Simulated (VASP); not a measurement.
Here is a VASP 6.6.1 calculation.

Contents of INCAR:

```
ALGO     = Normal         # electronic algorithm
EDIFF    = 1E-7           # SCF threshold, eV
EDIFFG   = -0.01          # ionic threshold
ENCUT    = 600            # plane-wave cutoff, eV
GGA      = PE             # functional
GGA_COMPAT= False        
IBRION   = 2              # ionic algorithm
ISIF     = 4              # what is computed and relaxed
ISMEAR   = 0              # smearing method
ISPIN    = 2              # spin polarisation
KPAR     = 4            
LASPH    = True           # aspherical terms in the spheres
LCHARG   = False          # write CHGCAR
LDAU     = True           # DFT+U
LDAUJ    = 0 0          
LDAUL    = 2 -1           # shell
LDAUPRINT= 1            
LDAUTYPE = 2            
LDAUU    = 3.25 0         # U, eV
LMAXMIX  = 4              # l up to which the mixer works
LORBIT   = 11             # projections on sites
LREAL    = False          # projectors in reciprocal space
LWAVE    = False          # write WAVECAR
MAGMOM   = 0.95 0.95 0 0 0 0 # initial moments
NELM     = 200            # most SCF steps
NELMIN   = 4            
NSW      = 50             # ionic steps
PREC     = Accurate       # precision mode
SIGMA    = 0.02           # smearing width, eV
```

The input KPOINTS:

```
k-points
0
Gamma
  6 10 6
```

The input POSCAR:

```
VO2
1.0
    4.5257610172      0.0000000000      0.0716132997
    0.0000000000      3.0555272459      0.0000000000
   -0.0715054880      0.0000000000      4.5257735837
V O
2 4
Direct
    0.0000000000      0.0000000000      0.0000000000
    0.5000000000      0.5000000000      0.5000000000
    0.7989779744      0.5000000000      0.2010270964
    0.2010220256      0.5000000000      0.7989729036
    0.7010194292      0.0000000000      0.7010258083
    0.2989805708      0.0000000000      0.2989741917
```

Potentials or basis: VASP PAW PBE potentials, release 64 (V_sv, O).

Run with:

```bash
$ cat potpaw_PBE.64/V_sv/POTCAR potpaw_PBE.64/O/POTCAR > POTCAR
$ mpirun -np 4 vasp_std > vasp.out
```

What does it give for the band gap on the k mesh?

0.91 eV (least direct gap 1.15 eV).

Estimate the net moment.

2.00 μB per cell.

Predict the site moments.

V +1.08; O -0.05 μB.

Final structure:
```xyz
6
Lattice="4.5315 0.0000 0.0716 0.0000 3.0478 0.0000 -0.0717 0.0000 4.5315" Properties=species:S:1:pos:R:3 pbc="T T T"
V     0.0000    0.0000    0.0000
V     2.2299    1.5239    2.3015
O     3.6090    1.5239    0.9654
O     0.8508    1.5239    3.6377
O     3.1236    0.0000    3.2240
O     1.3361    0.0000    1.3790
```

A k mesh can miss the band edges. The state reached can hang on the start; a lower one may exist.

The PBE+U cell relaxation behind this (6 atoms in its input) needed 3.5 min of wall time on 4 MPI ranks of Intel Xeon Platinum 8259CL (Skylake/Cascade Lake). The host was shared with other jobs, which can slow a run.
